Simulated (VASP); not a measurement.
# BP in VASP: single point with LDA

Aim: the single point of BP with LDA.

Everything below comes from runs of VASP 6.6.1. Logs are shortened: lines on timing, memory, paths and dates and some standing lists are left out, and cuts for length are marked.

## 1. The cell of the first run

The cell holds a slab with vacuum, 2 atoms: a = 3.166 Å, b = 3.166 Å, c = 18.000 Å, α = 90.00°, β = 90.00°, γ = 120.00°.

## 2. Single point, LDA

The input, INCAR:

```
SYSTEM = BP
  ALGO = Normal
  DIPOL = 0.5 0.5 0.603
  EDIFF = 1E-6
  ENCUT = 420
  GGA = CA
  GGA_COMPAT = .False.
  IDIPOL = 3
  ISIF = 2
  ISMEAR = 0
  LASPH = .True.
  LCHARG = .False.
  LDIPOL = .True.
  LREAL = .False.
  LWAVE = .False.
  NBANDS = 11
  NELM = 120
  NELMDL = -8
  PREC = Accurate
  SIGMA = 0.04
```

The input, KPOINTS:

```
k-points
0
Gamma
  12 12 1
  0 0 0
```

The input, POSCAR:

```
BP
1.0
    3.1662813881      0.0000000000      0.0000000000
   -1.5831406940      2.7420801176      0.0000000000
    0.0000000000      0.0000000000     18.0000000000
B P
1 1
Direct
    0.0000000000      0.0000000000      0.6035126577
    0.6666666667      0.3333333333      0.6030043577
```

Potentials or basis: VASP PAW LDA potentials, release 64 (B, P).

On the command line:

```console
> cat potpaw_LDA.64/B/POTCAR potpaw_LDA.64/P/POTCAR > POTCAR
> mpirun -np 1 vasp_std > vasp.out
```

OUTCAR:

```text
SYSTEM = BP
   EDIFF = 1E-6
   ENCUT = 420
   GGA = CA
   ISIF = 2
   ISMEAR = 0
   LASPH = .True.
   LREAL = .False.
   NELM = 120
   NELMDL = -8
   PREC = Accurate

 ion  position               nearest neighbor table
   1  0.000  0.000  0.604-   2 1.83   2 1.83   2 1.83
   2  0.667  0.333  0.603-   1 1.83   1 1.83   1 1.83

  LATTYP: Found a hexagonal cell.
 ALAT       =     3.1662813881
 C/A-ratio  =     5.6849021908

  Lattice vectors:

 A1 = (   3.1662813881,   0.0000000000,   0.0000000000)
 A2 = (  -1.5831406940,   2.7420801176,   0.0000000000)
 A3 = (   0.0000000000,   0.0000000000,  18.0000000000)

Analysis of symmetry for initial positions (statically):
=====================================================================
 Subroutine PRICEL returns:
 Original cell was already a primitive cell.

 Routine SETGRP: Setting up the symmetry group for a
 hexagonal supercell.

 Subroutine GETGRP returns: Found  6 space group operations
 (whereof  6 operations were pure point group operations)
 out of a pool of 24 trial point group operations.

The static configuration has the point symmetry C_3v.

Analysis of symmetry for dynamics (positions and initial velocities):
=====================================================================
 Subroutine PRICEL returns:
 Original cell was already a primitive cell.

 Routine SETGRP: Setting up the symmetry group for a
 hexagonal supercell.

 Subroutine GETGRP returns: Found  6 space group operations
 (whereof  6 operations were pure point group operations)
 out of a pool of 24 trial point group operations.

The dynamic configuration has the point symmetry C_3v.

 Subroutine INISYM returns: Found  6 space group operations
 (whereof  6 operations are pure point group operations),
 and found     1 'primitive' translations

----------------------------------------------------------------------------------------

                                     Primitive cell

  volume of cell :     156.2796

  direct lattice vectors                    reciprocal lattice vectors
     3.166281388  0.000000000  0.000000000     0.315827899  0.182343323  0.000000000
    -1.583140694  2.742080118  0.000000000     0.000000000  0.364686646  0.000000000
     0.000000000  0.000000000 18.000000000     0.000000000  0.000000000  0.055555556

  length of vectors
     3.166281388  3.166281388 18.000000000     0.364686646  0.364686646  0.055555556

  position of ions in fractional coordinates (direct lattice)
     0.000000000  0.000000000  0.603512658
     0.666666667  0.333333333  0.603004358

  ion indices of the primitive-cell ions
   primitive index   ion index
                 1           1
                 2           2

----------------------------------------------------------------------------------------

 KPOINTS: k-points

Automatic generation of k-mesh.
 Grid dimensions read from file:
 generate k-points for:   12   12    1

 Generating k-lattice:

  Cartesian coordinates                     Fractional coordinates (reciprocal lattice)
     0.026318992  0.015195277  0.000000000     0.083333333  0.000000000  0.000000000
     0.000000000  0.030390554  0.000000000     0.000000000  0.083333333  0.000000000
     0.000000000  0.000000000  0.055555556     0.000000000  0.000000000  1.000000000

  Length of vectors
     0.030390554  0.030390554  0.055555556

  Shift w.r.t. Gamma in fractional coordinates (k-lattice)
     0.000000000  0.000000000  0.000000000

 Subroutine IBZKPT returns following result:
 ===========================================

 Found     19 irreducible k-points:

 Following reciprocal coordinates:
            Coordinates               Weight
  0.000000  0.000000  0.000000      1.000000
  0.083333 -0.000000  0.000000      6.000000
  0.166667  0.000000  0.000000      6.000000
  0.250000  0.000000  0.000000      6.000000
  0.333333  0.000000  0.000000      6.000000
  0.416667  0.000000  0.000000      6.000000
[... 11 lines left out ...]
  0.333333  0.250000  0.000000     12.000000
  0.333333  0.333333  0.000000      2.000000
   k-points           NKPTS =     19   k-points in BZ     NKDIM =     19   number of bands    NBANDS=     11
   number of dos      NEDOS =    301   number of ions     NIONS =      2
   total plane-waves  NPLWV =  69120
   dimension x,y,z NGX =    24 NGY =   24 NGZ =  120
   dimension x,y,z NGXF=    48 NGYF=   48 NGZF=  240
   ions per type =               1   1
   NGX,Y,Z   is equivalent  to a cutoff of  12.60, 12.60, 11.08 a.u.
   NGXF,Y,Z  is equivalent  to a cutoff of  25.20, 25.20, 22.17 a.u.
 SYSTEM =  BP
   PREC   = accura    normal or accurate (medium, high low for compatibility)
   ISTART =      0    job   : 0-new  1-cont  2-samecut
   ICHARG =      2    charge: 1-file 2-atom 10-const
   ISPIN  =      1    spin polarized calculation?
   LNONCOLLINEAR =      F non collinear calculations
   LSORBIT =      F    spin-orbit coupling
   LASPH  =      T    aspherical Exc in radial PAW
   ENCUT  =  420.0 eV  30.87 Ry    5.56 a.u.   5.29  5.29 30.08*2*pi/ulx,y,z
   NELM   =    120;   NELMIN=  2; NELMDL= -8     # of ELM steps
   EDIFF  = 0.1E-05   stopping-criterion for ELM
   LREAL  =      F    real-space projection
   EDIFFG = 0.1E-04   stopping-criterion for IOM
   NSW    =      0    number of steps for IOM
   IBRION =     -1    ionic relax: 0-MD 1-quasi-New 2-CG
   NFREE  =      0    steps in history (QN), initial steepest desc. (CG)
   ISIF   =      2    stress and relaxation
   ISYM   =      2    0-nonsym 1-usesym 2-fastsym
   POTIM  = 0.5000    time-step for ionic-motion
   TEBEG  =    0.0;   TEEND  =   0.0 temperature during run
   PSTRESS=    0.0 pullay stress
   NELECT =       8.0000    total number of electrons
   NUPDOWN=      -1.0000    fix difference up-down
   EMIN   =  10.00;   EMAX   =-10.00  energy-range for DOS
   EFERMI =   0.00;   METHOD = LEGACY
   ISMEAR =     0;   SIGMA  =   0.04  broadening in eV -4-tet -1-fermi 0-gaus
   EFERMI_NEDOS =   21; number of points for ismear=-14 and -15
   IALGO  =     38    algorithm
   IMIX   =      4    mixing-type and parameters
     AMIX     =   0.40;   BMIX     =  1.00
     AMIX_MAG =   1.60;   BMIX_MAG =  1.00
  volume/ion in A,a.u.               =      78.14       527.31
  Fermi-wavevector in a.u.,A,eV,Ry     =   0.607861  1.148690  5.027281  0.369495
  Thomas-Fermi vector in A             =   1.662478
   LORBIT       =      0    0 simple, 1 ext, 2 COOP (PROOUT), +10 PAW based schemes
   GGA     = CA    functional components
   LHFCALC =     F    Hartree Fock is set to
   AEXX    =    0.0000 exact exchange contribution
   IVDW    =     0    specifies the selected vdW correction
   LEPSILON=     F    determine dielectric tensor
   LRPA    =     F    only Hartree local field effects (RPA)
 non-spin polarized calculation
 Gauss-broadening in eV      SIGMA  =   0.04
  energy-cutoff  :      420.00
  volume of cell :      156.28
 maximum number of plane-waves:      3077
 NGX is ok and might be reduce to    24
   NGX = 11   NGY = 11   NGZ = 61

 dipolmoment           0.000000      0.000000     -0.000001 electrons x Angstroem

 number of electron       8.0000001 magnetization

 dipolmoment           0.000000      0.000000      0.000301 electrons x Angstroem

 Free energy of the ion-electron system (eV)
  ---------------------------------------------------
  ext. energy  EPLUGINS =         0.00000000
  ---------------------------------------------------
  free energy    TOTEN  =       -13.35061347 eV

  energy without entropy =      -13.35061347  energy(sigma->0) =      -13.35061347

 E-fermi :  -3.1905     XC(G=0):  -2.4511

 val. band max:       -3.4044900506   @ k =   0.3333   0.3333   0.0000
 cond. band min:      -2.6023777749   @ k =   0.3333   0.3333   0.0000
 fundamental gap:      0.8021122756
 Fermi energy:        -3.1905317761

 k-point     1 :       0.0000    0.0000    0.0000
  band No.  band energies     occupation
      1     -17.2498      2.00000
      2      -7.7754      2.00000
      3      -5.0517      2.00000
      4      -5.0517      2.00000
      5       0.2679      0.00000
      6       1.3321      0.00000
      7       1.3321      0.00000
      8       1.6484      0.00000
      9       1.9964      0.00000
     10       2.7765      0.00000
     11       3.3421      0.00000

 k-point     2 :       0.0833   -0.0000    0.0000
  band No.  band energies     occupation
      1     -17.1413      2.00000
      2      -7.6565      2.00000
      3      -5.5802      2.00000
      4      -5.2643      2.00000
      5       0.3908      0.00000
      6       1.1509      0.00000
      7       1.7769      0.00000
      8       1.7832      0.00000
      9       2.1418      0.00000
     10       3.2261      0.00000
     11       3.4754      0.00000

 k-point     3 :       0.1667    0.0000    0.0000
  band No.  band energies     occupation
      1     -16.8185      2.00000
      2      -7.3026      2.00000
      3      -6.8427      2.00000
      4      -5.7537      2.00000
      5       0.5991      0.00000
      6       0.9197      0.00000
      7       2.1835      0.00000
      8       2.5599      0.00000
      9       2.9576      0.00000
     10       3.4789      0.00000
     11       3.9064      0.00000

 k-point     4 :       0.2500    0.0000    0.0000
  band No.  band energies     occupation
      1     -16.2919      2.00000
      2      -8.3719      2.00000
      3      -6.7235      2.00000
      4      -6.2874      2.00000
      5       0.2283      0.00000
      6       1.4881      0.00000
      7       1.8010      0.00000
      8       2.8781      0.00000
      9       3.2510      0.00000
     10       4.5576      0.00000
     11       4.6213      0.00000

 k-point     5 :       0.3333    0.0000    0.0000
  band No.  band energies     occupation
      1     -15.5901      2.00000
      2      -9.8920      2.00000
      3      -6.7268      2.00000
      4      -5.9461      2.00000
      5      -0.1406      0.00000
      6       0.1405      0.00000
      7       2.3863      0.00000
      8       3.8024      0.00000
      9       4.2150      0.00000
     10       5.4736      0.00000
     11       5.6514      0.00000
[... 141 lines left out ...]
 k-point    16 :       0.4167    0.1667    0.0000
  band No.  band energies     occupation
      1     -14.1029      2.00000
      2     -11.5957      2.00000
      3      -8.5158      2.00000
      4      -4.1788      2.00000
      5      -2.0929      0.00000
      6       1.5537      0.00000
      7       4.0333      0.00000
      8       4.6452      0.00000
      9       5.7453      0.00000
     10       6.9335      0.00000
     11       7.2846      0.00000

 k-point    17 :       0.2500    0.2500    0.0000
  band No.  band energies     occupation
      1     -14.5862      2.00000
      2     -10.5899      2.00000
      3      -8.9421      2.00000
      4      -4.7871      2.00000
      5      -1.1598      0.00000
      6       2.8191      0.00000
      7       3.6586      0.00000
      8       3.7328      0.00000
      9       4.6986      0.00000
     10       5.5682      0.00000
     11       5.7516      0.00000

 k-point    18 :       0.3333    0.2500    0.0000
  band No.  band energies     occupation
      1     -13.9599      2.00000
      2     -11.2567      2.00000
      3      -9.4223      2.00000
      4      -3.9507      2.00000
      5      -2.1067      0.00000
      6       3.1593      0.00000
      7       3.1839      0.00000
      8       4.6387      0.00000
      9       5.8306      0.00000
     10       6.8344      0.00000
     11       7.1061      0.00000

 k-point    19 :       0.3333    0.3333    0.0000
  band No.  band energies     occupation
      1     -13.6920      2.00000
      2     -11.2940      2.00000
      3      -9.9013      2.00000
      4      -3.4045      2.00000
      5      -2.6024      0.00000
      6       2.7854      0.00000
      7       3.9980      0.00000
      8       5.0261      0.00000
      9       6.4146      0.00000
     10       7.4837      0.00000
     11       7.5798      0.00000

------------------------ aborting loop because EDIFF is reached ----------------------------------------

 vacuum level on the upper side and lower side of the slab       (xc-potential included)        -0.199        -0.209

  FORCE on cell =-STRESS in cart. coord.  units (eV):
  Direction    XX          YY          ZZ          XY          YZ          ZX
  --------------------------------------------------------------------------------------
  -------------------------------------------------------------------------------------
  Total        0.3986409      0.3986409     -0.0046584      0.0000000      0.0000000      0.0000000
  in kB        4.0868645      4.0868645     -0.0477578      0.0000000      0.0000000      0.0000000
  external PRESSURE =       2.7086571 kB  Pullay stress =       0.0000000 kB

 VOLUME and BASIS-vectors are now :
 -----------------------------------------------------------------------------
  energy-cutoff  :      420.00
  volume of cell :      156.28
      direct lattice vectors                 reciprocal lattice vectors
     3.166281388  0.000000000  0.000000000     0.315827899  0.182343323  0.000000000
    -1.583140694  2.742080118  0.000000000     0.000000000  0.364686646  0.000000000
     0.000000000  0.000000000 18.000000000     0.000000000  0.000000000  0.055555556

 POSITION                                       TOTAL-FORCE (eV/Angst)
 -----------------------------------------------------------------------------------
      0.00000      0.00000     10.86323         0.000000      0.000000     -0.026660
      1.58314      0.91403     10.85408        -0.000000     -0.000000      0.026660
 -----------------------------------------------------------------------------------
    total drift:                                0.000000     -0.000000      0.000107

  FREE ENERGIE OF THE ION-ELECTRON SYSTEM (eV)
  ---------------------------------------------------
  free  energy   TOTEN  =       -13.3506134699 eV

  energy  without entropy=      -13.3506134699  energy(sigma->0) =      -13.35061347

 vacuum level on the upper side and lower side of the slab         1.744         1.733
```

Wall time 39 s (1 thread of Intel Xeon 8259CL, shared host); peak memory 0.2 GiB.

Results:

```yaml
Free_energy: -13.3506 eV
Largest_force: 0.027 eV/Å
Band_gap_on_the_k_mesh: 0.80 eV
```

Forces on the atoms (eV/Å):
```
B    0.000  0.000 -0.027
P    0.000  0.000  0.027
```

Levels at points of the mesh, in eV from the valence-band top:
```csv
k point,band 1,band 2,band 3,band 4,band 5,band 6,band 7,band 8
"(0.00, 0.00, 0.00)",-13.85,-4.37,-1.65,-1.65,3.67,4.74,4.74,5.05
"(0.50, 0.00, 0.00)",-10.95,-8.42,-3.70,-1.13,1.37,2.94,7.83,8.82
```
